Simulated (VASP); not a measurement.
# GaAs (F-43m) in VASP: further runs

The runs below take GaAs through single point, with PBE, PBE+D3(BJ)+U, PBEsol+U, LDA.

All numbers are computed with VASP 6.6.1; they aren't measurements. Logs are shortened: lines on timing, memory, paths and dates and some standing lists are left out, and cuts for length are marked.

## 1. The cell of the first run

Symmetry: F-43m, No. 216, cubic system. The conventional cell has a = 6.076 Å, b = 6.076 Å, c = 6.076 Å, α = 90.00°, β = 90.00°, γ = 90.00°. Ga (site symmetry -43m) has 4 As at 2.63 Å within 3.5 Å. Within 3.5 Å of As (site symmetry -43m) lie 4 Ga at 2.63 Å.

## 2. Single point, PBE

File INCAR:

```
PREC = Accurate
ENCUT = 520
EDIFF = 1E-7
ISMEAR = 0
SIGMA = 0.1
LREAL = F
LASPH = T
NELM = 80
ALGO = Normal
ISIF = 2
LWAVE = F
LCHARG = F
GGA = PE
NBANDS = 16
```

File KPOINTS:

```
Automatic mesh
0
Gamma
  4 4 4
```

File POSCAR:

```
GaAs
1.0
    0.0000000000      3.0381714042      3.0381714042
    3.0381714042      0.0000000000      3.0381714042
    3.0381714042      3.0381714042      0.0000000000
Ga As
1 1
Direct
    0.0000000000      0.0000000000      0.0000000000
    0.2500000000      0.2500000000      0.2500000000
```

Potentials or basis: VASP PAW PBE potentials, release 64 (Ga_d, As).

The run is started by

```
$ cat potpaw_PBE.64/Ga_d/POTCAR potpaw_PBE.64/As/POTCAR > POTCAR
$ mpirun -np 1 vasp_std > vasp.out
```

OUTCAR:

```text
PREC = Accurate
   ENCUT = 520
   EDIFF = 1E-7
   ISMEAR = 0
   LREAL = F
   LASPH = T
   NELM = 80
   ISIF = 2
   GGA = PE

 ion  position               nearest neighbor table
   1  0.000  0.000  0.000-   2 2.63   2 2.63   2 2.63   2 2.63
   2  0.250  0.250  0.250-   1 2.63   1 2.63   1 2.63   1 2.63

  LATTYP: Found a face centered cubic cell.
 ALAT       =     6.0763428084

  Lattice vectors:

 A1 = (   0.0000000000,   3.0381714042,   3.0381714042)
 A2 = (   3.0381714042,   0.0000000000,   3.0381714042)
 A3 = (   3.0381714042,   3.0381714042,   0.0000000000)

Analysis of symmetry for initial positions (statically):
=====================================================================
 Subroutine PRICEL returns:
 Original cell was already a primitive cell.

 Routine SETGRP: Setting up the symmetry group for a
 face centered cubic supercell.

 Subroutine GETGRP returns: Found 24 space group operations
 (whereof 24 operations were pure point group operations)
 out of a pool of 48 trial point group operations.

The static configuration has the point symmetry T_d .

Analysis of symmetry for dynamics (positions and initial velocities):
=====================================================================
 Subroutine PRICEL returns:
 Original cell was already a primitive cell.

 Routine SETGRP: Setting up the symmetry group for a
 face centered cubic supercell.

 Subroutine GETGRP returns: Found 24 space group operations
 (whereof 24 operations were pure point group operations)
 out of a pool of 48 trial point group operations.

The dynamic configuration has the point symmetry T_d .

 Subroutine INISYM returns: Found 24 space group operations
 (whereof 24 operations are pure point group operations),
 and found     1 'primitive' translations

----------------------------------------------------------------------------------------

                                     Primitive cell

  volume of cell :      56.0876

  direct lattice vectors                    reciprocal lattice vectors
     0.000000000  3.038171404  3.038171404    -0.164572677  0.164572677  0.164572677
     3.038171404  0.000000000  3.038171404     0.164572677 -0.164572677  0.164572677
     3.038171404  3.038171404  0.000000000     0.164572677  0.164572677 -0.164572677

  length of vectors
     4.296623205  4.296623205  4.296623205     0.285048237  0.285048237  0.285048237

  position of ions in fractional coordinates (direct lattice)
     0.000000000  0.000000000  0.000000000
     0.250000000  0.250000000  0.250000000

  ion indices of the primitive-cell ions
   primitive index   ion index
                 1           1
                 2           2

----------------------------------------------------------------------------------------

 KPOINTS: Automatic mesh

Automatic generation of k-mesh.
 Grid dimensions read from file:
 generate k-points for:    4    4    4

 Generating k-lattice:

  Cartesian coordinates                     Fractional coordinates (reciprocal lattice)
    -0.041143169  0.041143169  0.041143169     0.250000000  0.000000000  0.000000000
     0.041143169 -0.041143169  0.041143169     0.000000000  0.250000000  0.000000000
     0.041143169  0.041143169 -0.041143169     0.000000000  0.000000000  0.250000000

  Length of vectors
     0.071262059  0.071262059  0.071262059

  Shift w.r.t. Gamma in fractional coordinates (k-lattice)
     0.000000000  0.000000000  0.000000000

 Subroutine IBZKPT returns following result:
 ===========================================

 Found      8 irreducible k-points:

 Following reciprocal coordinates:
            Coordinates               Weight
  0.000000  0.000000  0.000000      1.000000
  0.250000  0.000000  0.000000      8.000000
  0.500000  0.000000  0.000000      4.000000
  0.250000  0.250000  0.000000      6.000000
  0.500000  0.250000  0.000000     24.000000
 -0.250000  0.250000  0.000000     12.000000
  0.500000  0.500000  0.000000      3.000000
 -0.250000  0.500000  0.250000      6.000000
   k-points           NKPTS =      8   k-points in BZ     NKDIM =      8   number of bands    NBANDS=     16
   number of dos      NEDOS =    301   number of ions     NIONS =      2
   total plane-waves  NPLWV =  32768
   dimension x,y,z NGX =    32 NGY =   32 NGZ =   32
   dimension x,y,z NGXF=    64 NGYF=   64 NGZF=   64
   ions per type =               1   1
   NGX,Y,Z   is equivalent  to a cutoff of  12.38, 12.38, 12.38 a.u.
   NGXF,Y,Z  is equivalent  to a cutoff of  24.76, 24.76, 24.76 a.u.
 SYSTEM =  unknown system
   PREC   = accura    normal or accurate (medium, high low for compatibility)
   ISTART =      0    job   : 0-new  1-cont  2-samecut
   ICHARG =      2    charge: 1-file 2-atom 10-const
   ISPIN  =      1    spin polarized calculation?
   LNONCOLLINEAR =      F non collinear calculations
   LSORBIT =      F    spin-orbit coupling
   LASPH  =      T    aspherical Exc in radial PAW
   ENCUT  =  520.0 eV  38.22 Ry    6.18 a.u.   7.99  7.99  7.99*2*pi/ulx,y,z
   NELM   =     80;   NELMIN=  2; NELMDL= -5     # of ELM steps
   EDIFF  = 0.1E-06   stopping-criterion for ELM
   LREAL  =      F    real-space projection
   EDIFFG = 0.1E-05   stopping-criterion for IOM
   NSW    =      0    number of steps for IOM
   IBRION =     -1    ionic relax: 0-MD 1-quasi-New 2-CG
   NFREE  =      0    steps in history (QN), initial steepest desc. (CG)
   ISIF   =      2    stress and relaxation
   ISYM   =      2    0-nonsym 1-usesym 2-fastsym
   POTIM  = 0.5000    time-step for ionic-motion
   TEBEG  =    0.0;   TEEND  =   0.0 temperature during run
   PSTRESS=    0.0 pullay stress
   NELECT =      18.0000    total number of electrons
   NUPDOWN=      -1.0000    fix difference up-down
   EMIN   =  10.00;   EMAX   =-10.00  energy-range for DOS
   EFERMI =   0.00;   METHOD = LEGACY
   ISMEAR =     0;   SIGMA  =   0.10  broadening in eV -4-tet -1-fermi 0-gaus
   EFERMI_NEDOS =   21; number of points for ismear=-14 and -15
   IALGO  =     38    algorithm
   IMIX   =      4    mixing-type and parameters
     AMIX     =   0.40;   BMIX     =  1.00
     AMIX_MAG =   1.60;   BMIX_MAG =  1.00
  volume/ion in A,a.u.               =      28.04       189.25
  Fermi-wavevector in a.u.,A,eV,Ry     =   1.120839  2.118079 17.092741  1.256281
  Thomas-Fermi vector in A             =   2.257489
   LORBIT       =      0    0 simple, 1 ext, 2 COOP (PROOUT), +10 PAW based schemes
   GGA     = PE    functional components
   LHFCALC =     F    Hartree Fock is set to
   AEXX    =    0.0000 exact exchange contribution
   IVDW    =     0    specifies the selected vdW correction
   LEPSILON=     F    determine dielectric tensor
   LRPA    =     F    only Hartree local field effects (RPA)
 non-spin polarized calculation
 Gauss-broadening in eV      SIGMA  =   0.10
  energy-cutoff  :      520.00
  volume of cell :       56.09
 maximum number of plane-waves:      1540
   NGX = 15   NGY = 15   NGZ = 15

 number of electron      17.9999984 magnetization

 Free energy of the ion-electron system (eV)
  ---------------------------------------------------
  ext. energy  EPLUGINS =         0.00000000
  ---------------------------------------------------
  free energy    TOTEN  =        -7.92584910 eV

  energy without entropy =       -7.92343875  energy(sigma->0) =       -7.92464393

 E-fermi :   2.2034     XC(G=0):  -8.6208

 val. band max:        2.1729515774   @ k =   0.0000   0.0000   0.0000
 cond. band min:       2.6227646493   @ k =   0.5000   0.0000   0.0000
 fundamental gap:      0.4498130720
 Fermi energy:         2.2034085626

 k-point     1 :       0.0000    0.0000    0.0000
  band No.  band energies     occupation
      1     -12.4151      2.00000
      2     -12.4151      2.00000
      3     -12.4151      2.00000
      4     -12.3769      2.00000
      5     -12.3769      2.00000
      6      -9.2116      2.00000
[... 8 lines left out ...]
     15      11.7388      0.00000
     16      11.7388      0.00000

 k-point     2 :       0.2500    0.0000    0.0000
  band No.  band energies     occupation
      1     -12.4306      2.00000
      2     -12.4099      2.00000
      3     -12.4099      2.00000
      4     -12.3766      2.00000
      5     -12.3766      2.00000
      6      -8.7204      2.00000
[... 8 lines left out ...]
     15      10.8388      0.00000
     16      10.8388      0.00000

 k-point     3 :       0.5000    0.0000    0.0000
  band No.  band energies     occupation
      1     -12.4454      2.00000
      2     -12.4060      2.00000
      3     -12.4060      2.00000
      4     -12.3750      2.00000
      5     -12.3750      2.00000
      6      -8.0255      2.00000
[... 8 lines left out ...]
     15      12.8204      0.00000
     16      12.9831      0.00000

 k-point     4 :       0.2500    0.2500    0.0000
  band No.  band energies     occupation
      1     -12.4406      2.00000
      2     -12.4041      2.00000
      3     -12.4041      2.00000
      4     -12.3814      2.00000
      5     -12.3738      2.00000
      6      -8.5488      2.00000
[... 8 lines left out ...]
     15      12.3430      0.00000
     16      12.6338      0.00000

 k-point     5 :       0.5000    0.2500    0.0000
  band No.  band energies     occupation
      1     -12.4526      2.00000
      2     -12.4011      2.00000
      3     -12.3990      2.00000
      4     -12.3810      2.00000
      5     -12.3734      2.00000
      6      -7.8169      2.00000
[... 8 lines left out ...]
     15      13.1110      0.00000
     16      13.1768      0.00000

 k-point     6 :      -0.2500    0.2500    0.0000
  band No.  band energies     occupation
      1     -12.4451      2.00000
      2     -12.4043      2.00000
      3     -12.4037      2.00000
      4     -12.3774      2.00000
      5     -12.3763      2.00000
      6      -8.0794      2.00000
[... 8 lines left out ...]
     15      11.4538      0.00000
     16      13.3812      0.00000

 k-point     7 :       0.5000    0.5000    0.0000
  band No.  band energies     occupation
      1     -12.4633      2.00000
      2     -12.3929      2.00000
      3     -12.3929      2.00000
      4     -12.3867      2.00000
      5     -12.3707      2.00000
      6      -7.5384      2.00000
[... 8 lines left out ...]
     15      13.3953      0.00000
     16      14.4445      0.00000

 k-point     8 :      -0.2500    0.5000    0.2500
  band No.  band energies     occupation
      1     -12.4562      2.00000
      2     -12.4014      2.00000
      3     -12.3942      2.00000
      4     -12.3813      2.00000
      5     -12.3745      2.00000
      6      -7.5155      2.00000
[... 8 lines left out ...]
     15      12.9301      0.00000
     16      14.1704      0.00000

------------------------ aborting loop because EDIFF is reached ----------------------------------------

  FORCE on cell =-STRESS in cart. coord.  units (eV):
  Direction    XX          YY          ZZ          XY          YZ          ZX
  --------------------------------------------------------------------------------------
  -------------------------------------------------------------------------------------
  Total       -2.1758883     -2.1758883     -2.1758883     -0.0000000      0.0000000      0.0000000
  in kB      -62.1556145    -62.1556145    -62.1556145     -0.0000000      0.0000000      0.0000000
  external PRESSURE =     -62.1556145 kB  Pullay stress =       0.0000000 kB

 VOLUME and BASIS-vectors are now :
 -----------------------------------------------------------------------------
  energy-cutoff  :      520.00
  volume of cell :       56.09
      direct lattice vectors                 reciprocal lattice vectors
     0.000000000  3.038171404  3.038171404    -0.164572677  0.164572677  0.164572677
     3.038171404  0.000000000  3.038171404     0.164572677 -0.164572677  0.164572677
     3.038171404  3.038171404  0.000000000     0.164572677  0.164572677 -0.164572677

 POSITION                                       TOTAL-FORCE (eV/Angst)
 -----------------------------------------------------------------------------------
      0.00000      0.00000      0.00000         0.000000      0.000000     -0.000000
      1.51909      1.51909      1.51909        -0.000000     -0.000000      0.000000
 -----------------------------------------------------------------------------------
    total drift:                                0.000002      0.000002      0.000002

  FREE ENERGIE OF THE ION-ELECTRON SYSTEM (eV)
  ---------------------------------------------------
  free  energy   TOTEN  =        -7.9258490996 eV

  energy  without entropy=       -7.9234387508  energy(sigma->0) =       -7.92464393
```

It used 11 s of CPU time on 1 thread of AMD EPYC 7R13 Processor (Zen 3), on a shared host.

Results:

```
Free energy            : -7.9258 eV
Pressure               : -6.2 GPa
Band gap on the k mesh : zero (filled and empty bands touch)
```

Caveat: the k points lie up to 0.45 Å⁻¹ apart.

## 3. Single point, PBE+D3(BJ)+U

This run uses another cell than the first one, of 23.77 Å³/atom, 0.847 times its volume.

File INCAR:

```
PREC = Accurate
ENCUT = 520
EDIFF = 1E-7
ISMEAR = 0
SIGMA = 0.1
LREAL = False
LASPH = True
NELM = 150
ALGO = Normal
ISIF = 2
LWAVE = False
LCHARG = False
LDAU = True
LDAUTYPE = 1
LDAUL = 2 -1
LDAUU = 5.7 0
LDAUJ = 0.36 0
LDAUPRINT = 1
GGA = PE
IVDW = 12
NBANDS = 16
```

File KPOINTS:

```
regular mesh
0
Gamma
  4 4 4
```

File POSCAR:

```
GaAs
1.0
    0.0000000000      2.8750910496      2.8750910496
    2.8750910496      0.0000000000      2.8750910496
    2.8750910496      2.8750910496      0.0000000000
Ga As
1 1
Direct
    0.0000000000      0.0000000000      0.0000000000
    0.2500000000      0.2500000000      0.2500000000
```

Potentials or basis: VASP PAW PBE potentials, release 64 (Ga_d, As).

The run is started by

```
$ cat potpaw_PBE.64/Ga_d/POTCAR potpaw_PBE.64/As/POTCAR > POTCAR
$ mpirun -np 1 vasp_std > vasp.out
```

It took 15 s on 1 thread of AMD EPYC 7R13 (Zen 3), shared host; peak memory 0.14 GiB.

It converged, with:

* Free energy: -8.7694 eV
* Pressure: -4.0 GPa
* Band gap on the k mesh: 0.31 eV, direct
* Dispersion energy per atom: -0.307 eV

Levels at points of the mesh, in eV from the valence-band top:
| k point | band 6 | band 7 | band 8 | band 9 | band 10 | band 11 | band 12 | band 13 |
| --- | --- | --- | --- | --- | --- | --- | --- | --- |
| (0.00, 0.00, 0.00) | -12.20 | 0.00 | 0.00 | 0.00 | 0.31 | 3.83 | 3.83 | 3.83 |
| (0.50, 0.00, 0.00) | -10.65 | -6.22 | -0.98 | -0.98 | 0.97 | 4.60 | 4.60 | 7.74 |
| (0.50, 0.50, 0.00) | -9.99 | -6.45 | -2.37 | -2.37 | 1.56 | 1.69 | 9.83 | 9.83 |

Eigenvalues of the final occupation matrices:
```tsv
site	spin	trace	eigenvalues
site 1 d	1	5.02	1.00 1.00 1.01 1.01 1.01
site 1 d	2	5.02	1.00 1.00 1.01 1.01 1.01
```

Caveat: the k points lie up to 0.47 Å⁻¹ apart; the U is typed as a test and isn't derived for this compound.

[end of part 1 of 2]
